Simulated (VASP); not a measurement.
# Zn2Cd3Se (P-6m2) in VASP: single point with PBE

Aim: the single point of Zn2Cd3Se with PBE.

All numbers are computed with VASP 6.6.1; they aren't measurements. Logs are shortened: lines on timing, memory, paths and dates and some standing lists are left out, and cuts for length are marked.

**1. The cell of the first run**

The structure is hexagonal, space group P-6m2 (No. 187). The conventional cell has a = 4.761 Å, b = 4.761 Å, c = 6.915 Å, α = 90.00°, β = 90.00°, γ = 120.00°. Within 4.0 Å of Zn (site symmetry 3m) lie 2 Zn at 2.95 to 3.96 Å and 9 Cd at 3.12 to 3.39 Å and 3 Se at 3.39 Å. Within 3.6 Å of Cd (site symmetry -6m2) lie 3 Cd at 2.75 Å and 6 Zn at 3.12 Å and 2 Se at 3.46 Å. Cd (site symmetry -6m2) has 3 Se at 2.75 Å and 6 Zn at 3.39 Å and 2 Cd at 3.46 Å within 3.6 Å. Cd (site symmetry -6m2) has 5 Cd at 2.75 to 3.46 Å and 6 Zn at 3.12 Å within 3.6 Å. Within 3.6 Å of Se (site symmetry -6m2) lie 5 Cd at 2.75 to 3.46 Å and 6 Zn at 3.39 Å.

The cell was generated, and may not be a known phase.

**2. Single point, PBE**

Contents of INCAR:

```
PREC = Accurate
ENCUT = 500
EDIFF = 1E-6
ISMEAR = 0
SIGMA = 0.2
LREAL = F
LASPH = T
NELM = 120
ALGO = Normal
ISIF = 2
LWAVE = F
LCHARG = F
GGA = PE
NBANDS = 42
GGA_COMPAT = F
```

Contents of KPOINTS:

```
regular mesh
0
Gamma
  4 4 2
```

Contents of POSCAR:

```
Zn2Cd3Se
1.0
    4.7611949322      0.0000000000      0.0000000000
   -2.3805974661      4.1233157636      0.0000000000
    0.0000000000      0.0000000000      6.9150897776
Zn Cd Se
2 3 1
Direct
    0.3333333333      0.6666666667      0.2866073641
    0.3333333333      0.6666666667      0.7133926359
    0.6666666667      0.3333333333      0.5000000000
    0.0000000000      0.0000000000      0.0000000000
    0.0000000000      0.0000000000      0.5000000000
    0.6666666667      0.3333333333      0.0000000000
```

Potentials or basis: VASP PAW PBE potentials, release 64 (Zn, Cd, Se).

The run is started by

```bash
> cat potpaw_PBE.64/Zn/POTCAR potpaw_PBE.64/Cd/POTCAR potpaw_PBE.64/Se/POTCAR > POTCAR
> mpirun -np 1 vasp_std > vasp.out
```

OUTCAR:

```text
PREC = Accurate
   ENCUT = 500
   EDIFF = 1E-6
   ISMEAR = 0
   LREAL = F
   LASPH = T
   NELM = 120
   ISIF = 2
   GGA = PE

 ion  position               nearest neighbor table
   1  0.333  0.667  0.287-   2 2.95   3 3.12   5 3.12   3 3.12   5 3.12   5 3.12   3 3.12   4 3.39
                             4 3.39   4 3.39
   2  0.333  0.667  0.713-   1 2.95   3 3.12   5 3.12   3 3.12   5 3.12   5 3.12   3 3.12   4 3.39
                             4 3.39   4 3.39
   3  0.667  0.333  0.500-   5 2.75   5 2.75   5 2.75   2 3.12   1 3.12   2 3.12   1 3.12   1 3.12
                             2 3.12
   4  0.000  0.000  0.000-   6 2.75   6 2.75   6 2.75   1 3.39   2 3.39   1 3.39   2 3.39   1 3.39
                             2 3.39   5 3.46   5 3.46
   5  0.000  0.000  0.500-   3 2.75   3 2.75   3 2.75   1 3.12   2 3.12   1 3.12   2 3.12   1 3.12
                             2 3.12   4 3.46   4 3.46
   6  0.667  0.333  0.000-   4 2.75   4 2.75   4 2.75

  LATTYP: Found a hexagonal cell.
 ALAT       =     4.7611949322
 C/A-ratio  =     1.4523853520

  Lattice vectors:

 A1 = (   4.7611949322,   0.0000000000,   0.0000000000)
 A2 = (  -2.3805974661,   4.1233157636,   0.0000000000)
 A3 = (   0.0000000000,   0.0000000000,   6.9150897776)

Analysis of symmetry for initial positions (statically):
=====================================================================
 Subroutine PRICEL returns:
 Original cell was already a primitive cell.

 Routine SETGRP: Setting up the symmetry group for a
 hexagonal supercell.

 Subroutine GETGRP returns: Found 12 space group operations
 (whereof 12 operations were pure point group operations)
 out of a pool of 24 trial point group operations.

The static configuration has the point symmetry D_3h.

Analysis of symmetry for dynamics (positions and initial velocities):
=====================================================================
 Subroutine PRICEL returns:
 Original cell was already a primitive cell.

 Routine SETGRP: Setting up the symmetry group for a
 hexagonal supercell.

 Subroutine GETGRP returns: Found 12 space group operations
 (whereof 12 operations were pure point group operations)
 out of a pool of 24 trial point group operations.

The dynamic configuration has the point symmetry D_3h.

 Subroutine INISYM returns: Found 12 space group operations
 (whereof 12 operations are pure point group operations),
 and found     1 'primitive' translations

----------------------------------------------------------------------------------------

                                     Primitive cell

  volume of cell :     135.7564

  direct lattice vectors                    reciprocal lattice vectors
     4.761194932  0.000000000  0.000000000     0.210031308  0.121261632  0.000000000
    -2.380597466  4.123315764  0.000000000     0.000000000  0.242523265  0.000000000
     0.000000000  0.000000000  6.915089778     0.000000000  0.000000000  0.144611282

  length of vectors
     4.761194932  4.761194932  6.915089778     0.242523265  0.242523265  0.144611282

  position of ions in fractional coordinates (direct lattice)
     0.333333333  0.666666667  0.286607364
     0.333333333  0.666666667  0.713392636
     0.666666667  0.333333333  0.500000000
     0.000000000  0.000000000  0.000000000
     0.000000000  0.000000000  0.500000000
     0.666666667  0.333333333  0.000000000

  ion indices of the primitive-cell ions
   primitive index   ion index
                 1           1
                 2           2
                 3           3
                 4           4
                 5           5
                 6           6

----------------------------------------------------------------------------------------

 KPOINTS: regular mesh

Automatic generation of k-mesh.
 Grid dimensions read from file:
 generate k-points for:    4    4    2

 Generating k-lattice:

  Cartesian coordinates                     Fractional coordinates (reciprocal lattice)
     0.052507827  0.030315408  0.000000000     0.250000000  0.000000000  0.000000000
     0.000000000  0.060630816  0.000000000     0.000000000  0.250000000  0.000000000
     0.000000000  0.000000000  0.072305641     0.000000000  0.000000000  0.500000000

  Length of vectors
     0.060630816  0.060630816  0.072305641

  Shift w.r.t. Gamma in fractional coordinates (k-lattice)
     0.000000000  0.000000000  0.000000000

 Subroutine IBZKPT returns following result:
 ===========================================

 Found      8 irreducible k-points:

 Following reciprocal coordinates:
            Coordinates               Weight
  0.000000  0.000000  0.000000      1.000000
  0.250000  0.000000  0.000000      6.000000
  0.500000  0.000000  0.000000      3.000000
  0.250000  0.250000  0.000000      6.000000
  0.000000  0.000000  0.500000      1.000000
  0.250000  0.000000  0.500000      6.000000
  0.500000  0.000000  0.500000      3.000000
  0.250000  0.250000  0.500000      6.000000
   k-points           NKPTS =      8   k-points in BZ     NKDIM =      8   number of bands    NBANDS=     42
   number of dos      NEDOS =    301   number of ions     NIONS =      6
   total plane-waves  NPLWV =  64800
   dimension x,y,z NGX =    36 NGY =   36 NGZ =   50
   dimension x,y,z NGXF=    72 NGYF=   72 NGZF=  100
   ions per type =               2   3   1
   NGX,Y,Z   is equivalent  to a cutoff of  12.57, 12.57, 12.02 a.u.
   NGXF,Y,Z  is equivalent  to a cutoff of  25.14, 25.14, 24.04 a.u.
 SYSTEM =  unknown system
   PREC   = accura    normal or accurate (medium, high low for compatibility)
   ISTART =      0    job   : 0-new  1-cont  2-samecut
   ICHARG =      2    charge: 1-file 2-atom 10-const
   ISPIN  =      1    spin polarized calculation?
   LNONCOLLINEAR =      F non collinear calculations
   LSORBIT =      F    spin-orbit coupling
   LASPH  =      T    aspherical Exc in radial PAW
   ENCUT  =  500.0 eV  36.75 Ry    6.06 a.u.   8.68  8.68 12.61*2*pi/ulx,y,z
   NELM   =    120;   NELMIN=  2; NELMDL= -5     # of ELM steps
   EDIFF  = 0.1E-05   stopping-criterion for ELM
   LREAL  =      F    real-space projection
   EDIFFG = 0.1E-04   stopping-criterion for IOM
   NSW    =      0    number of steps for IOM
   IBRION =     -1    ionic relax: 0-MD 1-quasi-New 2-CG
   NFREE  =      0    steps in history (QN), initial steepest desc. (CG)
   ISIF   =      2    stress and relaxation
   ISYM   =      2    0-nonsym 1-usesym 2-fastsym
   POTIM  = 0.5000    time-step for ionic-motion
   TEBEG  =    0.0;   TEEND  =   0.0 temperature during run
   PSTRESS=    0.0 pullay stress
   NELECT =      66.0000    total number of electrons
   NUPDOWN=      -1.0000    fix difference up-down
   EMIN   =  10.00;   EMAX   =-10.00  energy-range for DOS
   EFERMI =   0.00;   METHOD = LEGACY
   ISMEAR =     0;   SIGMA  =   0.20  broadening in eV -4-tet -1-fermi 0-gaus
   EFERMI_NEDOS =   21; number of points for ismear=-14 and -15
   IALGO  =     38    algorithm
   IMIX   =      4    mixing-type and parameters
     AMIX     =   0.40;   BMIX     =  1.00
     AMIX_MAG =   1.60;   BMIX_MAG =  1.00
  volume/ion in A,a.u.               =      22.63       152.69
  Fermi-wavevector in a.u.,A,eV,Ry     =   1.287269  2.432586 22.545694  1.657062
  Thomas-Fermi vector in A             =   2.419294
   LORBIT       =      0    0 simple, 1 ext, 2 COOP (PROOUT), +10 PAW based schemes
   GGA     = PE    functional components
   LHFCALC =     F    Hartree Fock is set to
   AEXX    =    0.0000 exact exchange contribution
   IVDW    =     0    specifies the selected vdW correction
   LEPSILON=     F    determine dielectric tensor
   LRPA    =     F    only Hartree local field effects (RPA)
 non-spin polarized calculation
 Gauss-broadening in eV      SIGMA  =   0.20
  energy-cutoff  :      500.00
  volume of cell :      135.76
 maximum number of plane-waves:      3464
 NGX is ok and might be reduce to    36

 number of electron      65.9999997 magnetization

 Free energy of the ion-electron system (eV)
  ---------------------------------------------------
  ext. energy  EPLUGINS =         0.00000000
  ---------------------------------------------------
  free energy    TOTEN  =        -7.10329359 eV

  energy without entropy =       -7.05108017  energy(sigma->0) =       -7.07718688

 E-fermi :   2.4671     XC(G=0): -10.2138

 val. band max:        2.4312045458   @ k =   0.2500   0.2500   0.0000
 cond. band min:       2.5319831209   @ k =   0.2500   0.0000   0.5000
 fundamental gap:      0.1007785751
 Fermi energy:         2.4670872755

 k-point     1 :       0.0000    0.0000    0.0000
  band No.  band energies     occupation
      1     -10.9156      2.00000
      2      -7.2648      2.00000
      3      -6.9074      2.00000
      4      -6.9074      2.00000
      5      -6.8989      2.00000
      6      -6.8989      2.00000
[... 34 lines left out ...]
     41       6.7730      0.00000
     42       7.0938      0.00000

 k-point     2 :       0.2500    0.0000    0.0000
  band No.  band energies     occupation
      1     -10.8038      2.00000
      2      -7.2618      2.00000
      3      -7.1594      2.00000
      4      -7.0957      2.00000
      5      -6.9402      2.00000
      6      -6.8818      2.00000
[... 34 lines left out ...]
     41       7.3024      0.00000
     42       9.1701      0.00000

 k-point     3 :       0.5000    0.0000    0.0000
  band No.  band energies     occupation
      1     -10.6887      2.00000
      2      -7.4089      2.00000
      3      -7.2819      2.00000
      4      -7.0259      2.00000
      5      -6.9699      2.00000
      6      -6.8877      2.00000
[... 34 lines left out ...]
     41       9.0866      0.00000
     42       9.2762      0.00000

 k-point     4 :       0.2500    0.2500    0.0000
  band No.  band energies     occupation
      1     -10.6902      2.00000
      2      -7.4999      2.00000
      3      -7.1281      2.00000
      4      -7.0663      2.00000
      5      -7.0369      2.00000
      6      -6.7799      2.00000
[... 34 lines left out ...]
     41       8.7949      0.00000
     42       9.6499      0.00000

 k-point     5 :       0.0000    0.0000    0.5000
  band No.  band energies     occupation
      1     -10.8975      2.00000
      2      -7.2580      2.00000
      3      -6.8986      2.00000
      4      -6.8986      2.00000
      5      -6.8915      2.00000
      6      -6.8915      2.00000
[... 34 lines left out ...]
     41       5.3346      0.00000
     42       7.1142      0.00000

 k-point     6 :       0.2500    0.0000    0.5000
  band No.  band energies     occupation
      1     -10.7892      2.00000
      2      -7.2596      2.00000
      3      -7.1594      2.00000
      4      -7.0835      2.00000
      5      -6.9233      2.00000
      6      -6.8551      2.00000
[... 34 lines left out ...]
     41       7.6798      0.00000
     42       8.4271      0.00000

 k-point     7 :       0.5000    0.0000    0.5000
  band No.  band energies     occupation
      1     -10.6774      2.00000
      2      -7.4074      2.00000
      3      -7.2818      2.00000
      4      -7.0085      2.00000
      5      -6.9531      2.00000
      6      -6.8485      2.00000
[... 34 lines left out ...]
     41       7.9643      0.00000
     42       9.1016      0.00000

 k-point     8 :       0.2500    0.2500    0.5000
  band No.  band energies     occupation
      1     -10.6786      2.00000
      2      -7.4987      2.00000
      3      -7.1257      2.00000
      4      -7.0546      2.00000
      5      -7.0159      2.00000
      6      -6.7368      2.00000
[... 34 lines left out ...]
     41       6.8641      0.00000
     42       8.5213      0.00000

------------------------ aborting loop because EDIFF is reached ----------------------------------------

  FORCE on cell =-STRESS in cart. coord.  units (eV):
  Direction    XX          YY          ZZ          XY          YZ          ZX
  --------------------------------------------------------------------------------------
  -------------------------------------------------------------------------------------
  Total        0.3783835      0.3783835      0.3357139     -0.0000000      0.0000000     -0.0000000
  in kB        4.4656269      4.4656269      3.9620457     -0.0000000      0.0000000     -0.0000000
  external PRESSURE =       4.2977665 kB  Pullay stress =       0.0000000 kB

 VOLUME and BASIS-vectors are now :
 -----------------------------------------------------------------------------
  energy-cutoff  :      500.00
  volume of cell :      135.76
      direct lattice vectors                 reciprocal lattice vectors
     4.761194932  0.000000000  0.000000000     0.210031308  0.121261632  0.000000000
    -2.380597466  4.123315764  0.000000000     0.000000000  0.242523265  0.000000000
     0.000000000  0.000000000  6.915089778     0.000000000  0.000000000  0.144611282

 POSITION                                       TOTAL-FORCE (eV/Angst)
 -----------------------------------------------------------------------------------
     -0.00000      2.74888      1.98192        -0.000000     -0.000000      0.018890
     -0.00000      2.74888      4.93317        -0.000000      0.000000     -0.018890
      2.38060      1.37444      3.45754         0.000000     -0.000000      0.000000
      0.00000      0.00000      0.00000        -0.000000     -0.000000      0.000000
      0.00000      0.00000      3.45754         0.000000      0.000000      0.000000
      2.38060      1.37444      0.00000        -0.000000     -0.000000      0.000000
 -----------------------------------------------------------------------------------
    total drift:                               -0.000000      0.000000     -0.000000

  FREE ENERGIE OF THE ION-ELECTRON SYSTEM (eV)
  ---------------------------------------------------
  free  energy   TOTEN  =        -7.1032935885 eV

  energy  without entropy=       -7.0510801723  energy(sigma->0) =       -7.07718688
```

Run time: 56 s. Hardware: 1 thread of Intel Xeon 8481C, shared host; peak memory 0.26 GiB.

What came out:

```
Free energy            : -7.1033 eV
Pressure               : 0.4 GPa
Largest force          : 0.019 eV/Å
Band gap on the k mesh : zero (bands 33 and 34 overlap by 1.26 eV)
```

Forces on the atoms (eV/Å):
```
Zn   0.000  0.000  0.019
Zn   0.000  0.000 -0.019
Cd   0.000  0.000  0.000
Cd   0.000  0.000  0.000
Cd   0.000  0.000  0.000
Se   0.000  0.000  0.000
```

Levels at points of the mesh, in eV from the Fermi level:
| k point | band 30 | band 31 | band 32 | band 33 | band 34 | band 35 | band 36 | band 37 |
| --- | --- | --- | --- | --- | --- | --- | --- | --- |
| (0.00, 0.00, 0.00) | -2.30 | -2.26 | -0.25 | 1.01 | 1.42 | 1.42 | 2.53 | 2.53 |
| (0.50, 0.00, 0.00) | -3.43 | -3.20 | -1.99 | -0.97 | -0.26 | 0.76 | 1.54 | 2.99 |
| (0.00, 0.00, 0.50) | -2.26 | -2.26 | 0.10 | 0.79 | 2.17 | 2.17 | 2.26 | 2.29 |
| (0.50, 0.00, 0.50) | -3.24 | -1.97 | -1.54 | -0.76 | 0.29 | 0.41 | 1.72 | 1.86 |

Caveat: the k points lie up to 0.45 Å⁻¹ apart, too coarse for converged energies and pressures of a metal.

The gap in the log of VASP goes by the Fermi energy; the results here count the filled bands.